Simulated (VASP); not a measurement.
A run of VASP 6.6.1:

Contents of INCAR:

```
ALGO     = Normal         # electronic algorithm
EDIFF    = 1E-8           # SCF threshold, eV
ENCUT    = 520            # plane-wave cutoff, eV
GGA_COMPAT= False        
ISIF     = 2              # what is computed and relaxed
ISMEAR   = -1             # smearing method
LASPH    = True           # aspherical terms in the spheres
LCHARG   = False          # write CHGCAR
LEFG     = True         
LREAL    = False          # projectors in reciprocal space
LWAVE    = False          # write WAVECAR
NBANDS   = 33             # bands
NELM     = 120            # most SCF steps
PREC     = Accurate       # precision mode
SIGMA    = 0.08           # smearing width, eV
```

File KPOINTS:

```
k-points
0
Gamma
  13 13 13
```

POSCAR

```
TiO2
1.0
   -1.9492750000      1.9492750000      4.7570000000
    1.9492750000     -1.9492750000      4.7570000000
    1.9492750000      1.9492750000     -4.7570000000
Ti O
2 4
Direct
    0.0000000000      0.0000000000      0.0000000000
    0.7500000000      0.2500000000      0.5000000000
    0.2066000000      0.2066000000      0.0000000000
    0.9566000000      0.4566000000      0.5000000000
    0.5434000000      0.0434000000      0.5000000000
    0.7934000000      0.7934000000      0.0000000000
```

Potentials or basis: VASP PAW LDA potentials, release 64 (Ti_sv, O).

Run with:

```sh
$ cat potpaw_LDA.64/Ti_sv/POTCAR potpaw_LDA.64/O/POTCAR > POTCAR
$ mpirun -np 1 vasp_std > vasp.out
```

Hardware: 1 thread of Intel Xeon 8259CL (shared host).

Task: How long does it take, and how much memory?

Result: Run time: 19 min on 1 thread of Intel Xeon 8259CL, with other jobs on the host, peak memory 0.48 GiB. Counts: scf iterations 18, k points 196.
